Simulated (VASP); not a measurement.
Here is a VASP 6.6.1 calculation.

The input INCAR:

```
PREC = Accurate
ENCUT = 500
EDIFF = 1E-6
ISMEAR = 0
SIGMA = 0.15
LREAL = False
LASPH = True
NELM = 120
ALGO = Normal
ISIF = 2
LWAVE = False
LCHARG = False
GGA = PE
NBANDS = 38
GGA_COMPAT = False
```

KPOINTS

```
regular mesh
0
Gamma
  3 3 2
```

File POSCAR:

```
NbIn2Se3
1.0
    4.3467694900     -4.9437819396      0.0000000000
    4.3467694900      4.9437819396      0.0000000000
    0.0000000000      0.0000000000      4.6896186392
Nb In Se
1 2 3
Direct
    0.5000000000      0.5000000000      0.5000000000
    0.8367142101      0.8367142101      0.5000000000
    0.1632857899      0.1632857899      0.5000000000
    0.0000000000      0.5000000000      0.5000000000
    0.5000000000      0.0000000000      0.5000000000
    0.0000000000      0.0000000000      0.0000000000
```

Potentials or basis: VASP PAW PBE potentials, release 64 (Nb_sv, In_d, Se).

Run with:

```bash
$ cat potpaw_PBE.64/Nb_sv/POTCAR potpaw_PBE.64/In_d/POTCAR potpaw_PBE.64/Se/POTCAR > POTCAR
$ mpirun -np 1 vasp_std > vasp.out
```

Estimate the band gap on the k mesh.

zero (an odd number of electrons rules out a gap without spin polarisation).

Estimate the pressure.

0.0 GPa.

Stress tensor (GPa, compression positive):
```
-0.14  0.00  0.00
 0.00  0.07  0.00
 0.00  0.00  0.00
```

Caveat: the k points lie up to 0.67 Å⁻¹ apart, too coarse for converged energies and pressures of a metal; spin-orbit coupling is left out, which moves the levels of the heavy elements; an odd number of electrons without spin polarisation forces a metal; a magnetic or distorted state may lie lower.

Run time: the PBE single point behind this (6 atoms in its input) took 66 s of wall time on one MPI rank of Intel Xeon 8481C. The host was shared with other jobs, which can slow a run.
